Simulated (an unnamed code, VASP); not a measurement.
ZrSeS in VASP and in the unnamed code

File POSCAR:

```
ZrSeS
1.0
    3.6434797034      0.0000000000      0.0000000000
   -1.8217398517      3.1553459813      0.0000000000
    0.0000000000      0.0000000000     31.1341523584
Zr S Se
1 1 1
Direct
    0.3333333333      0.6666666667      0.2915669434
    0.6666666667      0.3333333333      0.3397012021
    0.6666666667      0.3333333333      0.2359467280
```

INCAR.step1

```
SYSTEM = ZrSeS
  PREC = Accurate
  ENCUT = 400
  EDIFF = 1E-5
  ISMEAR = 0
  SIGMA = 0.01
  LREAL = .False.
  LASPH = .True.
  NELM = 120
  ALGO = Normal
  ISIF = 2
  LWAVE = .True.
  LCHARG = .False.
  LDIPOL = .True.
  IDIPOL = 3
  DIPOL = 0.5 0.5 0.289
  GGA = PE
  NBANDS = 19
  GGA_COMPAT = .False.
  NELMDL = -8
```

Contents of INCAR.step2:

```
SYSTEM = ZrSeS
  PREC = Accurate
  ENCUT = 400
  EDIFF = 1E-6
  ISMEAR = 0
  SIGMA = 0.01
  LREAL = .False.
  LASPH = .True.
  NELM = 120
  ALGO = Normal
  ISIF = 2
  LWAVE = .False.
  LCHARG = .False.
  LDIPOL = .True.
  IDIPOL = 3
  DIPOL = 0.5 0.5 0.289
  GGA = PE
  LHFCALC = .True.
  AEXX = 0.25
  PRECFOCK = Normal
  ISTART = 1
  NBANDS = 19
  GGA_COMPAT = .False.
```

KPOINTS

```
regular mesh
0
Gamma
  6 6 1
  0 0 0
```

Input for the unnamed code:

```yaml
crystal:
  lattice:
    - [3.6434797034, 0.0, 0.0]
    - [-1.8217398517, 3.1553459813, 0.0]
    - [0.0, 0.0, 31.1341523584]
  atoms:
    - { symbol: Zr, position: [0.3333333333, 0.6666666667, 0.2915669434] }
    - { symbol: S, position: [0.6666666667, 0.3333333333, 0.3397012021] }
    - { symbol: Se, position: [0.6666666667, 0.3333333333, 0.235946728] }
  periodic: [true, true, false]
kpoints:
  mp_grid: { grid: [6, 6, 1] }
  band_path:
    path:
      - [0.0, 0.0, 0.0]
      - [0.5, 0.0, 0.0]
      - [0.3333333333, 0.3333333333, 0.0]
      - [-0.119792, 0.239583, 0.0]
      - [0.0, 0.385417, 0.0]
      - [0.2, 0.2, 0.0]
    npoints: 1
hamiltonian:
  xc: pbe0
scf:
  occupations: { method: fixed }
  n_extra_bands: 4
output:
  forces: true
  stress: true
  eigenvalues: true
```

Alike in both runs: task single point; functional PBE0; k mesh 6 × 6 × 1; no spin polarisation.

```csv
,VASP,unnamed code
version,VASP 6.6.1,unnamed code
potentials or method,"VASP PAW PBE potentials, release 64 (Zr_sv, S, Se)","plane waves, PAW"
plane-wave cutoff (eV),400,420
occupations,"gaussian, width 0.01 eV",fixed
valence electrons in the cell,24,34
```

```csv
,VASP,unnamed code,unnamed code less VASP
gap on the k mesh at the Fermi level (eV),2.46,2.45,-0.014
rms of the force components (eV/Å),0.072,0.066,-0.0056
```

Atom by atom the forces differ by 0.010 eV/Å (rms over components). VASP's potentials hold 24 valence electrons a cell and the unnamed code's 34, so a difference there can come from the potentials and not from the codes. The unnamed code's warnings: stress exchange threshold loose, stress scf threshold loose.

Time and hardware:

- unnamed code: 163 s of wall time on 4 threads of an Arm Neoverse V1, started by `dft run input.yaml --threads 4 --pin off --max-ram 5529MiB --backend cpu --events-out ev --progress --plain --runs-dir out`.

Each time is that of a single run on a host shared with other jobs, which can slow it. A run may also have computed things that aren't shown. The unnamed code was a development build. These times show the scale of the cost.
